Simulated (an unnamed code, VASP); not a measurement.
HfN in VASP and in the unnamed code

```
CELL_PARAMETERS angstrom
3.19994 0.00000 0.00000
0.00000 3.19994 0.00000
0.00000 0.00000 24.05080
ATOMIC_POSITIONS crystal
Hf 0.50000 0.50000 0.31691
Hf 0.00000 0.00000 0.40486
Hf 0.50000 0.50000 0.50000
Hf 0.00000 0.00000 0.59514
Hf 0.50000 0.50000 0.68309
N 0.00000 0.00000 0.30766
N 0.50000 0.50000 0.40732
N 0.00000 0.00000 0.50000
N 0.50000 0.50000 0.59268
N 0.00000 0.00000 0.69234
```

Alike in both runs: functional r2SCAN; k mesh 11 × 11 × 1; occupations gaussian, width 0.1 eV; no spin polarisation.

The unnamed code relaxed the structure, and its values are those at the end. VASP's run is a single point on that final structure, the one shown.

|  | VASP | unnamed code |
| --- | --- | --- |
| version | VASP 6.6.1 | unnamed code |
| potentials or method | VASP PAW PBE potentials, release 64 (Hf_pv, N) | scalar-relativistic, plane waves, PAW |
| plane-wave cutoff (eV) | 520 | 500 |
| valence electrons in the cell | 75 | 155 |

The unnamed code gave:

- gap on the k mesh at the Fermi level (eV): none
- rms of the force components (eV/Å): 0.005
- work function, face that differs most (eV): 2.23

Problem. What did VASP give for the same quantities?

Solution. gap on the k mesh at the Fermi level (eV): none; rms of the force components (eV/Å): 0.030; work function, face that differs most (eV): 2.22.

VASP's potentials were made for PBE, not for r2SCAN. A gap of «none» marks a metal or a gap that the smearing closes. VASP's potentials hold 75 valence electrons a cell and the unnamed code's 155, so a difference there can come from the potentials and not from the codes. The unnamed code's warnings: vacuum density over bound.

Spin-orbit coupling is off throughout.
